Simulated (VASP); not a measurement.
# TiSe2 (P-3m1) in VASP: further runs

TiSe2 is run at these levels: LDA, PBE; tasks: single point.

Program: VASP 6.6.1. These are calculated values, not measurements. Logs are shortened: lines on timing, memory, paths and dates and some standing lists are left out, and cuts for length are marked.

## Step 1: The cell of the first run

The structure is trigonal, space group P-3m1 (No. 164). The conventional cell has a = 3.464 Å, b = 3.464 Å, c = 5.881 Å, α = 90.00°, β = 90.00°, γ = 120.00°. Within 3.3 Å of Se (site symmetry 3m) lie 3 Ti at 2.50 Å. Ti (site symmetry -3m) has 6 Se at 2.50 Å within 3.3 Å.

## Step 2: Single point, LDA

INCAR

```
SYSTEM = TiSe2
  PREC = Accurate
  ENCUT = 500
  EDIFF = 1E-6
  ISMEAR = -1
  SIGMA = 0.05
  LREAL = .False.
  LASPH = .True.
  NELM = 120
  ALGO = Normal
  ISIF = 2
  LWAVE = .False.
  LCHARG = .True.
  GGA = CA
  LELF = .True.
  LVHAR = .True.
  NBANDS = 19
  GGA_COMPAT = .False.
```

KPOINTS

```
regular mesh
0
Gamma
  9 9 5
  0 0 0
```

POSCAR

```
TiSe2
1.0
    3.4638164804      0.0000000000      0.0000000000
   -1.7319082402      2.9997530661      0.0000000000
    0.0000000000      0.0000000000      5.8814349967
Se Ti
2 1
Direct
    0.6666666667      0.3333333333      0.7448000000
    0.3333333333      0.6666666667      0.2552000000
    0.0000000000      0.0000000000      0.0000000000
```

Potentials or basis: VASP PAW LDA potentials, release 64 (Se, Ti_sv).

Run with:

```bash
> cat potpaw_LDA.64/Se/POTCAR potpaw_LDA.64/Ti_sv/POTCAR > POTCAR
> mpirun -np 1 vasp_std > vasp.out
```

OUTCAR:

```text
SYSTEM = TiSe2
   PREC = Accurate
   ENCUT = 500
   EDIFF = 1E-6
   ISMEAR = -1
   LREAL = .False.
   LASPH = .True.
   NELM = 120
   ISIF = 2
   GGA = CA

 ion  position               nearest neighbor table
   1  0.667  0.333  0.745-   3 2.50   3 2.50   3 2.50
   2  0.333  0.667  0.255-   3 2.50   3 2.50   3 2.50
   3  0.000  0.000  0.000-   1 2.50   2 2.50   1 2.50   2 2.50   1 2.50   2 2.50

  LATTYP: Found a hexagonal cell.
 ALAT       =     3.4638164804
 C/A-ratio  =     1.6979638009

  Lattice vectors:

 A1 = (   3.4638164804,   0.0000000000,   0.0000000000)
 A2 = (  -1.7319082402,   2.9997530661,   0.0000000000)
 A3 = (   0.0000000000,   0.0000000000,   5.8814349967)

Analysis of symmetry for initial positions (statically):
=====================================================================
 Subroutine PRICEL returns:
 Original cell was already a primitive cell.

 Routine SETGRP: Setting up the symmetry group for a
 hexagonal supercell.

 Subroutine GETGRP returns: Found 12 space group operations
 (whereof 12 operations were pure point group operations)
 out of a pool of 24 trial point group operations.

The static configuration has the point symmetry D_3d.

Analysis of symmetry for dynamics (positions and initial velocities):
=====================================================================
 Subroutine PRICEL returns:
 Original cell was already a primitive cell.

 Routine SETGRP: Setting up the symmetry group for a
 hexagonal supercell.

 Subroutine GETGRP returns: Found 12 space group operations
 (whereof 12 operations were pure point group operations)
 out of a pool of 24 trial point group operations.

The dynamic configuration has the point symmetry D_3d.

 Subroutine INISYM returns: Found 12 space group operations
 (whereof 12 operations are pure point group operations),
 and found     1 'primitive' translations

----------------------------------------------------------------------------------------

                                     Primitive cell

  volume of cell :      61.1116

  direct lattice vectors                    reciprocal lattice vectors
     3.463816480  0.000000000  0.000000000     0.288698898  0.166680386  0.000000000
    -1.731908240  2.999753066  0.000000000     0.000000000  0.333360773  0.000000000
     0.000000000  0.000000000  5.881434997     0.000000000  0.000000000  0.170026533

  length of vectors
     3.463816480  3.463816480  5.881434997     0.333360773  0.333360773  0.170026533

  position of ions in fractional coordinates (direct lattice)
     0.666666667  0.333333333  0.744800000
     0.333333333  0.666666667  0.255200000
     0.000000000  0.000000000  0.000000000

  ion indices of the primitive-cell ions
   primitive index   ion index
                 1           1
                 2           2
                 3           3

----------------------------------------------------------------------------------------

 KPOINTS: regular mesh

Automatic generation of k-mesh.
 Grid dimensions read from file:
 generate k-points for:    9    9    5

 Generating k-lattice:

  Cartesian coordinates                     Fractional coordinates (reciprocal lattice)
     0.032077655  0.018520043  0.000000000     0.111111111 -0.000000000  0.000000000
     0.000000000  0.037040086  0.000000000     0.000000000  0.111111111  0.000000000
     0.000000000  0.000000000  0.034005307     0.000000000  0.000000000  0.200000000

  Length of vectors
     0.037040086  0.037040086  0.034005307

  Shift w.r.t. Gamma in fractional coordinates (k-lattice)
     0.000000000  0.000000000  0.000000000

 Subroutine IBZKPT returns following result:
 ===========================================

 Found     50 irreducible k-points:

 Following reciprocal coordinates:
            Coordinates               Weight
  0.000000  0.000000  0.000000      1.000000
  0.111111  0.000000  0.000000      6.000000
  0.222222  0.000000  0.000000      6.000000
  0.333333  0.000000  0.000000      6.000000
  0.444444  0.000000  0.000000      6.000000
  0.111111  0.111111  0.000000      6.000000
[... 16 lines left out ...]
  0.222222  0.111111  0.200000     12.000000
 -0.111111  0.333333  0.200000     12.000000
 [... further k-points ...]
   k-points           NKPTS =     50   k-points in BZ     NKDIM =     50   number of bands    NBANDS=     19
   number of dos      NEDOS =    301   number of ions     NIONS =      3
   total plane-waves  NPLWV =  37632
   dimension x,y,z NGX =    28 NGY =   28 NGZ =   48
   dimension x,y,z NGXF=    56 NGYF=   56 NGZF=   96
   ions per type =               2   1
   NGX,Y,Z   is equivalent  to a cutoff of  13.44, 13.44, 13.57 a.u.
   NGXF,Y,Z  is equivalent  to a cutoff of  26.88, 26.88, 27.14 a.u.
 SYSTEM =  TiSe2
   PREC   = accura    normal or accurate (medium, high low for compatibility)
   ISTART =      0    job   : 0-new  1-cont  2-samecut
   ICHARG =      2    charge: 1-file 2-atom 10-const
   ISPIN  =      1    spin polarized calculation?
   LNONCOLLINEAR =      F non collinear calculations
   LSORBIT =      F    spin-orbit coupling
   LASPH  =      T    aspherical Exc in radial PAW
   ENCUT  =  500.0 eV  36.75 Ry    6.06 a.u.   6.32  6.32 10.72*2*pi/ulx,y,z
   NELM   =    120;   NELMIN=  2; NELMDL= -5     # of ELM steps
   EDIFF  = 0.1E-05   stopping-criterion for ELM
   LREAL  =      F    real-space projection
   EDIFFG = 0.1E-04   stopping-criterion for IOM
   NSW    =      0    number of steps for IOM
   IBRION =     -1    ionic relax: 0-MD 1-quasi-New 2-CG
   NFREE  =      0    steps in history (QN), initial steepest desc. (CG)
   ISIF   =      2    stress and relaxation
   ISYM   =      2    0-nonsym 1-usesym 2-fastsym
   POTIM  = 0.5000    time-step for ionic-motion
   TEBEG  =    0.0;   TEEND  =   0.0 temperature during run
   PSTRESS=    0.0 pullay stress
   NELECT =      24.0000    total number of electrons
   NUPDOWN=      -1.0000    fix difference up-down
   EMIN   =  10.00;   EMAX   =-10.00  energy-range for DOS
   EFERMI =   0.00;   METHOD = LEGACY
   ISMEAR =    -1;   SIGMA  =   0.05  broadening in eV -4-tet -1-fermi 0-gaus
   EFERMI_NEDOS =   21; number of points for ismear=-14 and -15
   IALGO  =     38    algorithm
   IMIX   =      4    mixing-type and parameters
     AMIX     =   0.40;   BMIX     =  1.00
[... 19 lines left out ...]

 Free energy of the ion-electron system (eV)
  ---------------------------------------------------
  ext. energy  EPLUGINS =         0.00000000
  ---------------------------------------------------
  free energy    TOTEN  =       -20.32812699 eV

  energy without entropy =      -20.32182882  energy(sigma->0) =      -20.32497790

 E-fermi :   5.3375     XC(G=0): -10.5732

 val. band max:        5.2931493403   @ k =   0.4444   0.0000   0.4000
 cond. band min:       5.3548592618   @ k =   0.0000   0.3333   0.4000
 fundamental gap:      0.0617099214
 Fermi energy:         5.3375182344

 k-point     1 :       0.0000    0.0000    0.0000
  band No.  band energies     occupation
      1     -51.3480      2.00000
      2     -27.9953      2.00000
      3     -27.9639      2.00000
      4     -27.9639      2.00000
      5      -8.9151      2.00000
      6      -7.2899      2.00000
[... 11 lines left out ...]
     18      11.0991      0.00000
     19      11.5703      0.00000

 k-point     2 :       0.1111    0.0000    0.0000
  band No.  band energies     occupation
      1     -51.3467      2.00000
      2     -27.9921      2.00000
      3     -27.9784      2.00000
      4     -27.9672      2.00000
      5      -8.7682      2.00000
      6      -7.2436      2.00000
[... 11 lines left out ...]
     18      12.0334      0.00000
     19      12.3560      0.00000

 k-point     3 :       0.2222    0.0000    0.0000
  band No.  band energies     occupation
      1     -51.3434      2.00000
      2     -28.0148      2.00000
      3     -27.9838      2.00000
      4     -27.9752      2.00000
      5      -8.3588      2.00000
      6      -7.1264      2.00000
[... 11 lines left out ...]
     18      12.6034      0.00000
     19      13.3310      0.00000

 k-point     4 :       0.3333    0.0000    0.0000
  band No.  band energies     occupation
      1     -51.3396      2.00000
      2     -28.0558      2.00000
      3     -27.9844      2.00000
      4     -27.9744      2.00000
      5      -7.7935      2.00000
      6      -7.0071      2.00000
[... 11 lines left out ...]
     18      12.2277      0.00000
     19      12.7050      0.00000

 k-point     5 :       0.4444    0.0000    0.0000
  band No.  band energies     occupation
      1     -51.3371      2.00000
      2     -28.0824      2.00000
      3     -27.9904      2.00000
      4     -27.9683      2.00000
      5      -7.2729      2.00000
      6      -7.0081      2.00000
[... 11 lines left out ...]
     18      11.7963      0.00000
     19      12.4151      0.00000

 k-point     6 :       0.1111    0.1111    0.0000
  band No.  band energies     occupation
      1     -51.3444      2.00000
      2     -28.0025      2.00000
      3     -27.9865      2.00000
      4     -27.9739      2.00000
      5      -8.4896      2.00000
      6      -7.1612      2.00000
[... 11 lines left out ...]
     18      13.1768      0.00000
     19      13.2919      0.00000

 k-point     7 :       0.2222    0.1111    0.0000
  band No.  band energies     occupation
      1     -51.3408      2.00000
      2     -28.0381      2.00000
      3     -27.9862      2.00000
      4     -27.9771      2.00000
      5      -7.9993      2.00000
      6      -7.0380      2.00000
[... 11 lines left out ...]
     18      13.1562      0.00000
     19      13.4928      0.00000

 k-point     8 :       0.3333    0.1111    0.0000
  band No.  band energies     occupation
      1     -51.3377      2.00000
      2     -28.0690      2.00000
      3     -27.9963      2.00000
      4     -27.9697      2.00000
      5      -7.4505      2.00000
      6      -6.9616      2.00000
[... 256 lines left out ...]
 k-point    20 :       0.4444    0.0000    0.2000
  band No.  band energies     occupation
      1     -51.3371      2.00000
      2     -28.0824      2.00000
      3     -27.9904      2.00000
      4     -27.9683      2.00000
      5      -7.1567      2.00000
      6      -7.1266      2.00000
[... 11 lines left out ...]
     18      11.0296      0.00000
     19      12.3212      0.00000

 k-point    21 :       0.0000    0.4444    0.2000
  band No.  band energies     occupation
      1     -51.3371      2.00000
      2     -28.0824      2.00000
      3     -27.9904      2.00000
      4     -27.9683      2.00000
      5      -7.3349      2.00000
      6      -6.9274      2.00000
[... 11 lines left out ...]
     18      11.0496      0.00000
     19      11.9199      0.00000

 k-point    22 :       0.1111    0.1111    0.2000
  band No.  band energies     occupation
      1     -51.3444      2.00000
      2     -28.0025      2.00000
      3     -27.9866      2.00000
      4     -27.9739      2.00000
      5      -8.3940      2.00000
      6      -7.3111      2.00000
[... 11 lines left out ...]
     18      13.1752      0.00000
     19      13.5146      0.00000

 k-point    23 :       0.2222    0.1111    0.2000
  band No.  band energies     occupation
      1     -51.3408      2.00000
      2     -28.0381      2.00000
      3     -27.9862      2.00000
      4     -27.9771      2.00000
      5      -7.9055      2.00000
      6      -7.1654      2.00000
[... 11 lines left out ...]
     18      12.6818      0.00000
     19      13.7328      0.00000

 k-point    24 :      -0.1111    0.3333    0.2000
  band No.  band energies     occupation
      1     -51.3408      2.00000
      2     -28.0381      2.00000
      3     -27.9862      2.00000
      4     -27.9771      2.00000
      5      -7.9372      2.00000
      6      -7.1192      2.00000
[... 11 lines left out ...]
     18      12.6978      0.00000
     19      13.0217      0.00000

 [... further k-points ...]

------------------------ aborting loop because EDIFF is reached ----------------------------------------

  FORCE on cell =-STRESS in cart. coord.  units (eV):
  Direction    XX          YY          ZZ          XY          YZ          ZX
  --------------------------------------------------------------------------------------
  -------------------------------------------------------------------------------------
  Total        0.1137382      0.1137382      0.6111190     -0.0000000      0.0000000      0.0000000
  in kB        2.9819005      2.9819005     16.0218498     -0.0000000      0.0000000      0.0000000
  external PRESSURE =       7.3285503 kB  Pullay stress =       0.0000000 kB

 VOLUME and BASIS-vectors are now :
 -----------------------------------------------------------------------------
  energy-cutoff  :      500.00
  volume of cell :       61.11
      direct lattice vectors                 reciprocal lattice vectors
     3.463816480  0.000000000  0.000000000     0.288698898  0.166680386  0.000000000
    -1.731908240  2.999753066  0.000000000     0.000000000  0.333360773  0.000000000
     0.000000000  0.000000000  5.881434997     0.000000000  0.000000000  0.170026533

 POSITION                                       TOTAL-FORCE (eV/Angst)
 -----------------------------------------------------------------------------------
      1.73191      0.99992      4.38049         0.000000      0.000000     -0.396156
     -0.00000      1.99984      1.50094        -0.000000     -0.000000      0.396156
      0.00000      0.00000      0.00000         0.000000      0.000000      0.000000
 -----------------------------------------------------------------------------------
    total drift:                                0.000000     -0.000000     -0.000000

  FREE ENERGIE OF THE ION-ELECTRON SYSTEM (eV)
  ---------------------------------------------------
  free  energy   TOTEN  =       -20.3281269881 eV

  energy  without entropy=      -20.3218288202  energy(sigma->0) =      -20.32497790
```

It took 95 s on 1 thread of Intel Xeon 8259CL, shared host; peak memory 0.19 GiB.

What came out:

| Quantity | Value |
| --- | --- |
| Free energy | -20.3281 eV |
| Pressure | 0.7 GPa |
| Largest force | 0.396 eV/Å |
| Band gap on the k mesh | zero (bands 12 and 13 overlap by 0.68 eV) |

Forces in eV/Å, atoms in the order of the input:
```
Se   0.000  0.000 -0.396
Se   0.000  0.000  0.396
Ti   0.000  0.000  0.000
```

Stress tensor (GPa, compression positive):
```
0.30 0.00 0.00
0.00 0.30 0.00
0.00 0.00 1.60
```

## Step 3: Single point, LDA

This run uses another cell than the first one, of 20.80 Å³/atom.

INCAR

```
SYSTEM = TiSe2
PREC = Accurate
ENCUT = 500
EDIFF = 1E-6
ISMEAR = -1
SIGMA = 0.05
LREAL = .FALSE.
LASPH = .TRUE.
NELM = 120
ALGO = Normal
ISIF = 2
LWAVE = .FALSE.
LCHARG = .FALSE.
GGA = CA
NBANDS = 19
GGA_COMPAT = .FALSE.
```

KPOINTS

```
Automatic mesh
0
G
  9 9 5
  0 0 0
```

POSCAR

```
TiSe2
1.0
    3.4882103579      0.0000000000      0.0000000000
   -1.7441051790      3.0208787837      0.0000000000
    0.0000000000      0.0000000000      5.9228549177
Se Ti
2 1
Direct
    0.6666666667      0.3333333333      0.7448000000
    0.3333333333      0.6666666667      0.2552000000
    0.0000000000      0.0000000000      0.0000000000
```

Potentials or basis: VASP PAW LDA potentials, release 64 (Se, Ti_sv).

Run with:

```bash
> cat potpaw_LDA.64/Se/POTCAR potpaw_LDA.64/Ti_sv/POTCAR > POTCAR
> mpirun -np 1 vasp_std > vasp.out
```

It took 95 s on 1 thread of Intel Xeon 8259CL, shared host; peak memory 0.19 GiB.

Results (log left out):

* Free energy: -20.3263 eV
* Pressure: -1.2 GPa
* Largest force: 0.166 eV/Å
* Band gap on the k mesh: zero (bands 12 and 13 overlap by 0.65 eV)

Forces in eV/Å, atoms in the order of the input:
```
Se   0.000  0.000 -0.166
Se   0.000  0.000  0.166
Ti   0.000  0.000  0.000
```

Stress tensor (GPa, compression positive):
```
-1.64  0.00  0.00
 0.00 -1.64  0.00
 0.00  0.00 -0.40
```

Levels at points of the mesh, in eV from the Fermi level:
```tsv
k point	band 8	band 9	band 10	band 11	band 12	band 13	band 14	band 15	band 16	band 17
(0.00, 0.00, 0.00)	-2.35	-2.35	0.31	0.48	0.48	0.61	0.61	0.65	3.55	3.55
```

## Step 4: Single point, PBE

This run uses another cell than the first one, of 20.80 Å³/atom.

INCAR

```
PREC     = Accurate       # precision mode
ENCUT    = 500            # plane-wave cutoff, eV
EDIFF    = 1E-6           # SCF threshold, eV
ISMEAR   = -1             # smearing method
SIGMA    = 0.05           # smearing width, eV
LREAL    = F              # projectors in reciprocal space
LASPH    = T              # aspherical terms in the spheres
NELM     = 120            # most SCF steps
ALGO     = Normal         # electronic algorithm
ISIF     = 2              # what is computed and relaxed
LWAVE    = F              # write WAVECAR
LCHARG   = F              # write CHGCAR
GGA      = PE             # functional
NBANDS   = 19             # bands
GGA_COMPAT= F
```

KPOINTS

```
Automatic mesh
0
Gamma
  9 9 5
```

POSCAR is that of step 3.

Potentials or basis: VASP PAW PBE potentials, release 64 (Se, Ti_sv).

Run with:

```bash
> cat potpaw_PBE.64/Se/POTCAR potpaw_PBE.64/Ti_sv/POTCAR > POTCAR
> mpirun -np 1 vasp_std > vasp.out
```

Wall time 1.8 min (1 thread of Intel Xeon 8259CL, shared host); peak memory 0.21 GiB.

The run converged. Its results:

| Quantity | Value |
| --- | --- |
| Free energy | -18.1266 eV |
| Pressure | 5.3 GPa |
| Largest force | 0.522 eV/Å |
| Band gap on the k mesh | zero (bands 12 and 13 overlap by 0.64 eV) |

Forces on the atoms (eV/Å):
```
Se   0.000  0.000 -0.522
Se   0.000  0.000  0.522
Ti   0.000  0.000  0.000
```

Stress tensor (GPa, compression positive):
```
4.90 0.00 0.00
0.00 4.90 0.00
0.00 0.00 6.23
```

Levels at points of the mesh, in eV from the Fermi level:
```csv
k point,band 9,band 10,band 11,band 12,band 13,band 14,band 15,band 16
"(0.00, 0.00, 0.00)",-2.40,0.24,0.48,0.48,0.55,0.55,0.67,3.50
```

Caveat: the cell stands under pressure; this functional lacks dispersion, which binds the layers, so the pressure and a relaxed spacing across them are unreliable.

## Step 5: Single point, LDA

This run uses another cell than the first one, of 21.24 Å³/atom.

INCAR

```
SYSTEM = TiSe2
PREC = Accurate
ENCUT = 500
EDIFF = 1E-6
ISMEAR = -1
SIGMA = 0.05
LREAL = .False.
LASPH = .True.
NELM = 120
ALGO = Normal
ISIF = 2
LWAVE = .False.
LCHARG = .False.
GGA = CA
NBANDS = 19
GGA_COMPAT = .False.
```

KPOINTS

```
Automatic mesh
0
Gamma
  9 9 5
  0 0 0
```

POSCAR

```
TiSe2
1.0
    3.5122677413      0.0000000000      0.0000000000
   -1.7561338707      3.0417130889      0.0000000000
    0.0000000000      0.0000000000      5.9637034838
Se Ti
2 1
Direct
    0.6666666667      0.3333333333      0.7448000000
    0.3333333333      0.6666666667      0.2552000000
    0.0000000000      0.0000000000      0.0000000000
```

Potentials or basis: VASP PAW LDA potentials, release 64 (Se, Ti_sv).

Run with:

```bash
> cat potpaw_LDA.64/Se/POTCAR potpaw_LDA.64/Ti_sv/POTCAR > POTCAR
> mpirun -np 1 vasp_std > vasp.out
```

Run time: 1.7 min. Hardware: 1 thread of Intel Xeon 8259CL, shared host; peak memory 0.19 GiB.

The run converged. Its results:

| Item | Value |
| --- | --- |
| Free energy | -20.3093 eV |
| Pressure | -3.0 GPa |
| Largest force | 0.048 eV/Å |
| Band gap on the k mesh | zero (bands 12 and 13 overlap by 0.62 eV) |

Forces on the atoms (eV/Å):
```
Se   0.000  0.000  0.048
Se   0.000  0.000 -0.048
Ti   0.000  0.000  0.000
```

Stress tensor (GPa, compression positive):
```
-3.38  0.00  0.00
 0.00 -3.38  0.00
 0.00  0.00 -2.21
```

Levels at points of the mesh, in eV from the Fermi level:
```tsv
k point	band 9	band 10	band 11	band 12	band 13	band 14	band 15	band 16
(0.00, 0.00, 0.00)	-2.30	0.28	0.47	0.47	0.57	0.57	0.64	3.46
```

## Step 6: Overview

```csv
level,potentials or basis,cell,gap on the mesh (eV),pressure (GPa),largest force (eV/Å)
LDA,"VASP PAW LDA potentials, release 64 (Se, Ti_sv)","a = 3.464, b = 3.464, c = 5.881 Å, angles 90.0, 90.0, 120.0°, 3 atoms",none,0.7,0.40
LDA,"VASP PAW LDA potentials, release 64 (Se, Ti_sv)","a = 3.488, b = 3.488, c = 5.923 Å, angles 90.0, 90.0, 120.0°, 3 atoms",none,-1.2,0.17
PBE,"VASP PAW PBE potentials, release 64 (Se, Ti_sv)","a = 3.488, b = 3.488, c = 5.923 Å, angles 90.0, 90.0, 120.0°, 3 atoms",none,5.3,0.52
LDA,"VASP PAW LDA potentials, release 64 (Se, Ti_sv)","a = 3.512, b = 3.512, c = 5.964 Å, angles 90.0, 90.0, 120.0°, 3 atoms",none,-3.0,0.05
```

Alike in all rows: task single point; no spin polarisation; k mesh 9 × 9 × 5; cutoff (eV) 500; smearing fermi-dirac 0.05 eV.

Caveats: the cell stands under pressure (at least some runs); this functional lacks dispersion, which binds the layers, so the pressure and a relaxed spacing across them are unreliable (at least some runs).

Absolute energies hang on the potentials; compare differences alone.
